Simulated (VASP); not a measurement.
Wanted: the native input for a VASP 6.6.1 run.

| Quantity | Value |
| --- | --- |
| Task | single point |
| Functional | PBE |
| Potentials or basis | VASP PAW PBE potentials, release 64 (Fe, Br, I) |
| Cutoff | 520 eV |
| k mesh | 12 × 12 × 1 |
| Occupations | gaussian, width 0.01 eV |
| Spin | no spin polarisation |
| Dipole correction | yes |
| Further INCAR settings | ALGO = Normal; EDIFF = 1e-06; NBANDS = 18 |

The structure of FeIBr lies in POSCAR:

```
FeIBr
1.0
    3.7341910151      0.0000000000      0.0000000000
   -1.8670955075      3.2339042816      0.0000000000
    0.0000000000      0.0000000000     30.0400842064
Fe Br I
1 1 1
Direct
    0.0000000000      0.0000000000      0.3006199533
    0.3333333333      0.6666666667      0.3450613279
    0.6666666667      0.3333333333      0.2531177972
```

One way to write it, as run:

INCAR

```
SYSTEM = FeIBr
ALGO = Normal
DIPOL = 0.5 0.5 0.300
EDIFF = 1E-6
ENCUT = 520
GGA = PE
IDIPOL = 3
ISIF = 2
ISMEAR = 0
LASPH = .True.
LCHARG = .True.
LDIPOL = .True.
LELF = .True.
LREAL = .False.
LVACPOTAV = .True.
LVHAR = .True.
LWAVE = .False.
NBANDS = 18
NELM = 80
PREC = Accurate
SIGMA = 0.01
```

KPOINTS

```
k-points
0
Gamma
  12 12 1
  0 0 0
```

Potentials or basis: VASP PAW PBE potentials, release 64 (Fe, Br, I).

Command:

```console
$ cat potpaw_PBE.64/Fe/POTCAR potpaw_PBE.64/Br/POTCAR potpaw_PBE.64/I/POTCAR > POTCAR
$ mpirun -np 1 vasp_std > vasp.out
```

It gave:

| Item | Value |
| --- | --- |
| Largest force | 0.416 eV/Å |
| Band gap on the k mesh | 0.68 eV (least direct gap 0.73 eV) |

Caveat: spin-orbit coupling is left out, which moves the levels of the heavy elements.

Wall time 3.6 min on 1 thread of Intel(R) Xeon(R) Platinum 8259CL CPU @ 2.50GHz (Skylake/Cascade Lake) (shared host), peak memory 0.53 GiB.
